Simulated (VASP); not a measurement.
# Ru2RhAu2 (P1) in VASP: single point with PBE

Aim: the single point of Ru2RhAu2 with PBE.

Everything below comes from runs of VASP 6.6.1. Logs are shortened: lines on timing, memory, paths and dates and some standing lists are left out, and cuts for length are marked.

## Step 1: The cell of the first run

The typed cell holds 20 atoms: a = 6.618 Å, b = 6.724 Å, c = 7.369 Å, α = 76.01°, β = 76.70°, γ = 86.85°.

## Step 2: Single point, PBE

INCAR reads:

```
PREC = Accurate
ENCUT = 520
EDIFF = 1E-6
ISMEAR = 0
SIGMA = 0.1
LREAL = Auto
LASPH = T
NELM = 80
ALGO = Fast
ISIF = 2
LWAVE = F
LCHARG = T
GGA = PE
LELF = T
LVHAR = T
NBANDS = 146
ISYM = 0
```

KPOINTS reads:

```
regular mesh
0
Gamma
  3 3 3
```

POSCAR reads:

```
Ru2RhAu2
1.0
    4.1772615054     -2.3833253215     -4.5464436457
    4.2252249429     -2.4442219916      4.6247311470
   -1.3969767421     -7.2348908921      0.0420260158
Ru Rh Au
8 4 8
Direct
    0.9541463293      0.1734190321      0.4070893290
    0.6591120972      0.8871147127      0.6002548951
    0.8414788365      0.1081597657      0.7891312828
    0.7301950657      0.0095821491      0.2176948299
    0.3490309378      0.5764420564      0.8129442014
    0.0520816011      0.8195178036      0.5991284840
    0.3547117575      0.1102311606      0.3949372648
    0.7588403519      0.5036139822      0.7941260999
    0.1306632228      0.3952881579      0.6061015355
    0.2392534651      0.4691273420      0.1977410979
    0.0322379895      0.2936308758      0.9963016253
    0.4638602144      0.2113895388      0.0042543660
    0.4326030582      0.6955738860      0.4121891941
    0.5466334337      0.7959047977      0.9980355284
    0.8667221806      0.6113371446      0.3982204091
    0.5546654961      0.3009661176      0.6029643489
    0.1557326996      0.9155301833      0.1950519998
    0.9613432711      0.7108355083      0.9910906066
    0.6588565631      0.4086527624      0.1998920843
    0.2584679319      0.0064310788      0.7916626206
```

Potentials or basis: VASP PAW PBE potentials, release 64 (Ru_pv, Rh_pv, Au).

Launch:

```
> cat potpaw_PBE.64/Ru_pv/POTCAR potpaw_PBE.64/Rh_pv/POTCAR potpaw_PBE.64/Au/POTCAR > POTCAR
> mpirun -np 1 vasp_std > vasp.out
```

OUTCAR:

```text
PREC = Accurate
   ENCUT = 520
   EDIFF = 1E-6
   ISMEAR = 0
   LREAL = Auto
   LASPH = T
   NELM = 80
   ISIF = 2
   GGA = PE
   ISYM = 0

 ion  position               nearest neighbor table
   1  0.954  0.173  0.407-   6 2.59   7 2.65   3 2.67   4 2.69  17 2.71   2 2.71  10 2.74   9 2.79
                            11 2.87  16 2.90  19 2.92  15 2.96
   2  0.659  0.887  0.600-   6 2.61   4 2.68   1 2.71   3 2.75   8 2.76  15 2.77  14 2.77  13 2.80
                            16 2.83  20 2.87   5 2.91   7 2.93
   3  0.841  0.108  0.789-   1 2.67   9 2.68  16 2.69   8 2.69  11 2.73   2 2.75  12 2.79   6 2.79
                            20 2.81  14 2.84  18 2.89   4 2.99
   4  0.730  0.010  0.218-   7 2.66   2 2.68  19 2.68   1 2.69  12 2.72  11 2.78  17 2.83  13 2.84
                            15 2.88  14 2.89   3 2.99  18 3.04
   5  0.349  0.576  0.813-  12 2.68  10 2.69   8 2.71  11 2.78  14 2.78  16 2.80  13 2.80  18 2.81
                             9 2.83  20 2.89   2 2.91   6 2.97
   6  0.052  0.820  0.599-   1 2.59   2 2.61  20 2.72  18 2.73  13 2.77  15 2.77   7 2.78   3 2.79
                            17 2.82   8 2.84   9 2.86   5 2.97
   7  0.355  0.110  0.395-   1 2.65   4 2.66  10 2.67  12 2.72  17 2.76  20 2.76   6 2.78  13 2.79
                            16 2.80  19 2.80   9 2.89   2 2.93
   8  0.759  0.504  0.794-   9 2.69   3 2.69   5 2.71  11 2.73   2 2.76  15 2.76  12 2.76  16 2.77
                            18 2.81  19 2.83   6 2.84  14 2.87
   9  0.131  0.395  0.606-   3 2.68   8 2.69  15 2.72  11 2.72   1 2.79  13 2.80  20 2.83   5 2.83
                            16 2.84  10 2.85   6 2.86   7 2.89
  10  0.239  0.469  0.198-   7 2.67  12 2.68   5 2.69  11 2.73   1 2.74  19 2.79  15 2.81  18 2.85
                             9 2.85  14 2.95  13 2.96  17 3.02
  11  0.032  0.294  0.996-   9 2.72   8 2.73  10 2.73   3 2.73  19 2.76   4 2.78   5 2.78  17 2.79
                            18 2.81   1 2.87  20 2.88  12 2.89
  12  0.464  0.211  0.004-  10 2.68   5 2.68   4 2.72   7 2.72  19 2.73   8 2.76   3 2.79  16 2.80
                            17 2.81  14 2.83  11 2.89  20 2.90
  13  0.433  0.696  0.412-   6 2.77   7 2.79   5 2.80   9 2.80   2 2.80  17 2.83   4 2.84  16 2.86
                            15 2.88  14 2.89  19 2.91  10 2.96
  14  0.547  0.796  0.998-  18 2.76   2 2.77   5 2.78  20 2.82  19 2.82  12 2.83  17 2.84   3 2.84
                             8 2.87  13 2.89   4 2.89  10 2.95
  15  0.867  0.611  0.398-   9 2.72   8 2.76   2 2.77   6 2.77  17 2.78  10 2.81  19 2.82  18 2.84
                            13 2.88   4 2.88  16 2.90   1 2.96
  16  0.555  0.301  0.603-   3 2.69  20 2.75   8 2.77   7 2.80   5 2.80  12 2.80  19 2.81   2 2.83
                             9 2.84  13 2.86   1 2.90  15 2.90
  17  0.156  0.916  0.195-   1 2.71   7 2.76  15 2.78  11 2.79  12 2.81  18 2.81  20 2.81   6 2.82
                             4 2.83  13 2.83  14 2.84  10 3.02
  18  0.961  0.711  0.991-   6 2.73  14 2.76  20 2.77   5 2.81  17 2.81  11 2.81   8 2.81  19 2.83
                            15 2.84  10 2.85   3 2.89   4 3.04
  19  0.659  0.409  0.200-   4 2.68  12 2.73  11 2.76  10 2.79   7 2.80  16 2.81  14 2.82  15 2.82
                             8 2.83  18 2.83  13 2.91   1 2.92
  20  0.258  0.006  0.792-   6 2.72  16 2.75   7 2.76  18 2.77   3 2.81  17 2.81  14 2.82   9 2.83
                             2 2.87  11 2.88   5 2.89  12 2.90

IMPORTANT INFORMATION: All symmetrisations will be switched off!
NOSYMM: (Re-)initialisation of all symmetry stuff for point group C_1.

----------------------------------------------------------------------------------------

                                     Primitive cell

  volume of cell :     309.6650

  direct lattice vectors                    reciprocal lattice vectors
     4.177261505 -2.383325322 -4.546443646     0.107718661 -0.021436747 -0.109742973
     4.225224943 -2.444221992  4.624731147     0.106544751 -0.019943234  0.108347654
    -1.396976742 -7.234890892  0.042026016    -0.071479673 -0.124419785 -0.000452324

  length of vectors
     6.618149522  6.724201450  7.368646852     0.155262243  0.153260336  0.143491572

  position of ions in fractional coordinates (direct lattice)
     0.954146329  0.173419032  0.407089329
     0.659112097  0.887114713  0.600254895
     0.841478837  0.108159766  0.789131283
     0.730195066  0.009582149  0.217694830
     0.349030938  0.576442056  0.812944201
     0.052081601  0.819517804  0.599128484
[... 12 lines left out ...]
     0.658856563  0.408652762  0.199892084
     0.258467932  0.006431079  0.791662621

  ion indices of the primitive-cell ions
   primitive index   ion index
                 1           1
                 2           2
                 3           3
                 4           4
                 5           5
                 6           6
[... 12 lines left out ...]
                19          19
                20          20

----------------------------------------------------------------------------------------

 KPOINTS: regular mesh

Automatic generation of k-mesh.
 Grid dimensions read from file:
 generate k-points for:    3    3    3

 Generating k-lattice:

  Cartesian coordinates                     Fractional coordinates (reciprocal lattice)
     0.035906220 -0.007145582 -0.036580991     0.333333333  0.000000000  0.000000000
     0.035514917 -0.006647745  0.036115885     0.000000000  0.333333333 -0.000000000
    -0.023826558 -0.041473262 -0.000150775    -0.000000000  0.000000000  0.333333333

  Length of vectors
     0.051754081  0.051086779  0.047830524

  Shift w.r.t. Gamma in fractional coordinates (k-lattice)
     0.000000000  0.000000000  0.000000000

 Subroutine IBZKPT returns following result:
 ===========================================

 Found     14 irreducible k-points:

 Following reciprocal coordinates:
            Coordinates               Weight
  0.000000  0.000000  0.000000      1.000000
  0.333333 -0.000000 -0.000000      2.000000
  0.000000  0.333333 -0.000000      2.000000
  0.333333  0.333333 -0.000000      2.000000
 -0.333333  0.333333 -0.000000      2.000000
 -0.000000  0.000000  0.333333      2.000000
  0.333333  0.000000  0.333333      2.000000
 -0.333333  0.000000  0.333333      2.000000
 -0.000000  0.333333  0.333333      2.000000
  0.333333  0.333333  0.333333      2.000000
 -0.333333  0.333333  0.333333      2.000000
 -0.000000 -0.333333  0.333333      2.000000
  0.333333 -0.333333  0.333333      2.000000
 -0.333333 -0.333333  0.333333      2.000000
   k-points           NKPTS =     14   k-points in BZ     NKDIM =     14   number of bands    NBANDS=    146
   number of dos      NEDOS =    301   number of ions     NIONS =     20
   total plane-waves  NPLWV = 140000
   dimension x,y,z NGX =    50 NGY =   50 NGZ =   56
   dimension x,y,z NGXF=   100 NGYF=  100 NGZF=  112
   ions per type =               8   4   8
   NGX,Y,Z   is equivalent  to a cutoff of  12.56, 12.36, 12.63 a.u.
   NGXF,Y,Z  is equivalent  to a cutoff of  25.12, 24.72, 25.27 a.u.
 SYSTEM =  unknown system
   PREC   = accura    normal or accurate (medium, high low for compatibility)
   ISTART =      0    job   : 0-new  1-cont  2-samecut
   ICHARG =      2    charge: 1-file 2-atom 10-const
   ISPIN  =      1    spin polarized calculation?
   LNONCOLLINEAR =      F non collinear calculations
   LSORBIT =      F    spin-orbit coupling
   LASPH  =      T    aspherical Exc in radial PAW
   ENCUT  =  520.0 eV  38.22 Ry    6.18 a.u.  12.31 12.50 13.70*2*pi/ulx,y,z
   NELM   =     80;   NELMIN=  2; NELMDL= -5     # of ELM steps
   EDIFF  = 0.1E-05   stopping-criterion for ELM
   LREAL  =      T    real-space projection
   EDIFFG = 0.1E-04   stopping-criterion for IOM
   NSW    =      0    number of steps for IOM
   IBRION =     -1    ionic relax: 0-MD 1-quasi-New 2-CG
   NFREE  =      0    steps in history (QN), initial steepest desc. (CG)
   ISIF   =      2    stress and relaxation
   ISYM   =      0    0-nonsym 1-usesym 2-fastsym
   POTIM  = 0.5000    time-step for ionic-motion
   TEBEG  =    0.0;   TEEND  =   0.0 temperature during run
   PSTRESS=    0.0 pullay stress
   NELECT =     260.0000    total number of electrons
   NUPDOWN=      -1.0000    fix difference up-down
   EMIN   =  10.00;   EMAX   =-10.00  energy-range for DOS
   EFERMI =   0.00;   METHOD = LEGACY
   ISMEAR =     0;   SIGMA  =   0.10  broadening in eV -4-tet -1-fermi 0-gaus
   EFERMI_NEDOS =   21; number of points for ismear=-14 and -15
   IALGO  =     68    algorithm
   IMIX   =      4    mixing-type and parameters
     AMIX     =   0.40;   BMIX     =  1.00
     AMIX_MAG =   1.60;   BMIX_MAG =  1.00
  volume/ion in A,a.u.               =      15.48       104.49
  Fermi-wavevector in a.u.,A,eV,Ry     =   1.544431  2.918552 32.453535  2.385268
  Thomas-Fermi vector in A             =   2.649953
   LORBIT       =      0    0 simple, 1 ext, 2 COOP (PROOUT), +10 PAW based schemes
   GGA     = PE    functional components
   LHFCALC =     F    Hartree Fock is set to
   AEXX    =    0.0000 exact exchange contribution
   IVDW    =     0    specifies the selected vdW correction
   LEPSILON=     F    determine dielectric tensor
   LRPA    =     F    only Hartree local field effects (RPA)
 non-spin polarized calculation
 RMM-DIIS sequential band-by-band and
 Gauss-broadening in eV      SIGMA  =   0.10
  energy-cutoff  :      520.00
  volume of cell :      309.67
 maximum number of plane-waves:      8361
 NGX is ok and might be reduce to    50

 number of electron     260.0000011 magnetization

 Free energy of the ion-electron system (eV)
  ---------------------------------------------------
  ext. energy  EPLUGINS =         0.00000000
  ---------------------------------------------------
  free energy    TOTEN  =      -122.45208229 eV

  energy without entropy =     -122.34124513  energy(sigma->0) =     -122.39666371

 E-fermi :  10.6209     XC(G=0): -13.2903

 val. band max:       10.6053345196   @ k =   0.0000   0.0000   0.0000
 cond. band min:      10.6298243068   @ k =  -0.3333   0.3333  -0.0000
 fundamental gap:      0.0244897871
 Fermi energy:        10.6208809897

 k-point     1 :       0.0000    0.0000    0.0000
  band No.  band energies     occupation
      1     -35.9162      2.00000
      2     -35.8798      2.00000
      3     -35.8361      2.00000
      4     -35.8033      2.00000
      5     -35.7540      2.00000
      6     -35.7346      2.00000
[... 2019 lines left out ...]
    141      11.4800      0.00000
    142      11.6111      0.00000
 [bands above 142 left out]

------------------------ aborting loop because EDIFF is reached ----------------------------------------

  FORCE on cell =-STRESS in cart. coord.  units (eV):
  Direction    XX          YY          ZZ          XY          YZ          ZX
  --------------------------------------------------------------------------------------
  -------------------------------------------------------------------------------------
  Total       -0.5366512     -0.5342325     -0.5422629      0.0898278     -0.0006765     -0.0378010
  in kB       -2.7765819     -2.7640681     -2.8056165      0.4647605     -0.0035000     -0.1955788
  external PRESSURE =      -2.7820888 kB  Pullay stress =       0.0000000 kB

 VOLUME and BASIS-vectors are now :
 -----------------------------------------------------------------------------
  energy-cutoff  :      520.00
  volume of cell :      309.67
      direct lattice vectors                 reciprocal lattice vectors
     4.177261505 -2.383325322 -4.546443646     0.107718661 -0.021436747 -0.109742973
     4.225224943 -2.444221992  4.624731147     0.106544751 -0.019943234  0.108347654
    -1.396976742 -7.234890892  0.042026016    -0.071479673 -0.124419785 -0.000452324

 POSITION                                       TOTAL-FORCE (eV/Angst)
 -----------------------------------------------------------------------------------
      4.14976     -5.64316     -3.51885         0.027222      0.015900     -0.001389
      5.66300     -8.08196      1.13128        -0.005280     -0.004472      0.001936
      2.86968     -7.97916     -3.29236        -0.025809     -0.004260      0.012293
      2.78659     -3.33871     -3.26633         0.006630      0.004137     -0.002349
      2.75793     -8.12237      1.11320         0.000893      0.020683     -0.000061
      2.84324     -6.46184      3.57844         0.011765     -0.000626     -0.015336
[... 12 lines left out ...]
      4.19962     -4.01531     -1.09714        -0.005940     -0.004594      0.006635
      0.00093     -6.35932     -1.11210        -0.002185     -0.001723      0.002728
 -----------------------------------------------------------------------------------
    total drift:                               -0.002019     -0.002872      0.004771

  FREE ENERGIE OF THE ION-ELECTRON SYSTEM (eV)
  ---------------------------------------------------
  free  energy   TOTEN  =      -122.4520822875 eV

  energy  without entropy=     -122.3412451273  energy(sigma->0) =     -122.39666371
```

Wall time 27 min (1 thread of Intel Xeon Platinum 8259CL at 2.50GHz (Skylake/Cascade Lake), shared host); peak memory 0.62 GiB.

Results:

- Free energy: -122.4521 eV
- Pressure: -0.3 GPa
- Largest force: 0.032 eV/Å
- Band gap on the k mesh: zero (bands 130 and 131 overlap by 0.11 eV)

Forces in eV/Å, atoms in the order of the input:
```
Ru   0.027  0.016 -0.001
Ru  -0.005 -0.004  0.002
Ru  -0.026 -0.004  0.012
Ru   0.007  0.004 -0.002
Ru   0.001  0.021  0.000
Ru   0.012 -0.001 -0.015
Ru   0.000 -0.008  0.008
Ru  -0.008 -0.005 -0.006
Rh   0.015  0.000 -0.005
Rh   0.005  0.009  0.010
Rh  -0.006 -0.030 -0.007
Rh  -0.001 -0.001  0.009
Au   0.006 -0.010  0.003
Au   0.017 -0.003  0.011
Au  -0.009  0.006 -0.001
Au  -0.015  0.006 -0.009
Au  -0.013  0.015 -0.019
Au   0.001 -0.004  0.002
Au  -0.006 -0.005  0.007
Au  -0.002 -0.002  0.003
```

Caveat: spin-orbit coupling is left out, which moves the levels of the heavy elements.

The gap in the log of VASP goes by the Fermi energy; the results here count the filled bands.